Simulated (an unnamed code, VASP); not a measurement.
YN: VASP beside the unnamed code

```
Y N
1.0
     0.00000    2.43850    2.43850
     2.43850    0.00000    2.43850
     2.43850    2.43850    0.00000
Y N
1 1
Direct
  0.00000 0.00000 0.00000
  0.50000 0.50000 0.50000
```

Alike in both runs: functional PBEsol-based screened hybrid; k mesh 5 × 5 × 5; occupations fermi-dirac, width 0.05 eV; no spin polarisation.

|  | VASP | unnamed code |
| --- | --- | --- |
| version | VASP 6.6.1 | unnamed code |
| potentials or method | VASP PAW PBE potentials, release 64 (Y_sv, N) | unnamed-code PAW |
| plane-wave cutoff (eV) | 520 | 420 |
| valence electrons in the cell | 16 | 16 |
| task | single point | band structure |

The unnamed code gave:

- gap on the k mesh at the Fermi level (eV): 1.21
- least direct gap on the mesh (eV): 1.72
- pressure (GPa): -2.7

Question: Estimate VASP's values.

Answer: gap on the k mesh at the Fermi level (eV): 1.21; least direct gap on the mesh (eV): 1.72; pressure (GPa): -3.0.

VASP's potentials were made for PBE, not for PBEsol-based screened hybrid.

The k mesh is coarse, so the values compare programs but aren't converged. Noted on the unnamed code's run: the k mesh misses the band edges, so the gap on the mesh is wider than the one along the path.

How long it took:

|  | VASP | unnamed code |
| --- | --- | --- |
| wall time | not given | 74 s |
| run on | 1 core | 2 threads |
| processor | AMD EPYC 7R43 (Zen 3) | Arm Neoverse V1 |
| launch command | `mpirun -np 1 vasp_std > vasp.out` | `dft run input.yaml --threads 2 --pin off --max-ram 5632MiB --backend cpu --events-out ev --progress --plain --runs-dir out` |

Each run was timed once on a shared host, so it is rough. A time includes anything else that the run computed. The unnamed code was a development build. These times show the scale of the cost.
